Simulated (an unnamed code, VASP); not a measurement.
## Two plane-wave programs on Ti

File POSCAR:

```
Ti
1.0
    4.4309810599      0.0000000000      0.0000000000
   -2.2154905300      3.8373421616      0.0000000000
    0.0000000000      0.0000000000      2.7398260410
Ti
3
Direct
    0.0000000000      0.0000000000      0.0000000000
    0.3333333333      0.6666666667      0.5000000000
    0.6666666667      0.3333333333      0.5000000000
```

INCAR.step1

```
SYSTEM = Ti
PREC = Accurate
ENCUT = 520
ISMEAR = 0
SIGMA = 0.1
LREAL = .FALSE.
LASPH = .TRUE.
NELM = 100
NBANDS = 25
GGA = PE
ALGO = Normal
EDIFF = 1E-4
LWAVE = .TRUE.
LCHARG = .FALSE.
```

File INCAR.step2:

```
SYSTEM = Ti
PREC = Accurate
ENCUT = 520
EDIFF = 1E-6
ISMEAR = 0
SIGMA = 0.1
LREAL = .FALSE.
LASPH = .TRUE.
NELM = 100
ALGO = Normal
ISIF = 2
LWAVE = .FALSE.
LCHARG = .FALSE.
METAGGA = R2SCAN
LMIXTAU = .TRUE.
NBANDS = 25
ISTART = 1
```

The input KPOINTS:

```
Automatic mesh
0
G
  12 12 18
  0 0 0
```

Input for the unnamed code:

```yaml
crystal:
  lattice:
    - [4.4309810599, 0.0, 0.0]
    - [-2.21549053, 3.8373421616, 0.0]
    - [0.0, 0.0, 2.739826041]
  atoms:
    - { symbol: Ti, position: [0.0, 0.0, 0.0] }
    - { symbol: Ti, position: [0.3333333333, 0.6666666667, 0.5] }
    - { symbol: Ti, position: [0.6666666667, 0.3333333333, 0.5] }
basis:
  ecutwfc: 500
kpoints:
  mp_grid: { grid: [12, 12, 18] }
hamiltonian:
  xc: r2scan
scf:
  occupations: { method: gaussian, width: 0.1 }
output:
  forces: true
  stress: true
  eigenvalues: true
```

Change from the starting cell: equal strain along all axes, cell held, atoms relaxed: -3.0 %.

Alike in both runs: task single point; functional r2SCAN; k mesh 12 × 12 × 18; occupations gaussian, width 0.1 eV; no spin polarisation.

|  | VASP | unnamed code |
| --- | --- | --- |
| version | VASP 6.6.1 | unnamed code |
| potentials or method | VASP PAW PBE potentials, release 64 (Ti_sv) | scalar-relativistic, plane waves, PAW |
| plane-wave cutoff (eV) | 520 | 500 |
| valence electrons in the cell | 36 | 36 |

```csv
,VASP,unnamed code,unnamed code less VASP
gap on the k mesh at the Fermi level (eV),none,none,-
pressure (GPa),13.2,12.6,-0.54
"traceless stress, the component that is largest in VASP (GPa)",0.74,0.79,+0.052
```

VASP's potentials were made for PBE, not for r2SCAN. A gap of «none» marks a metal or a gap that the smearing closes. The functional is the same, so the differences come from potentials, cutoffs and numerics.

Cost of the runs:

- unnamed code: 44 s of wall time on 1 thread of an Intel Xeon at 2.5 GHz (Skylake/Cascade Lake), started by `dft run input.yaml --threads 1 --pin off --max-ram 2560MiB --backend cpu --events-out ev --progress --plain --runs-dir out`.

Each run was timed once on a shared host, so it is rough. A run may also have computed things that aren't shown. The unnamed code was a development build.
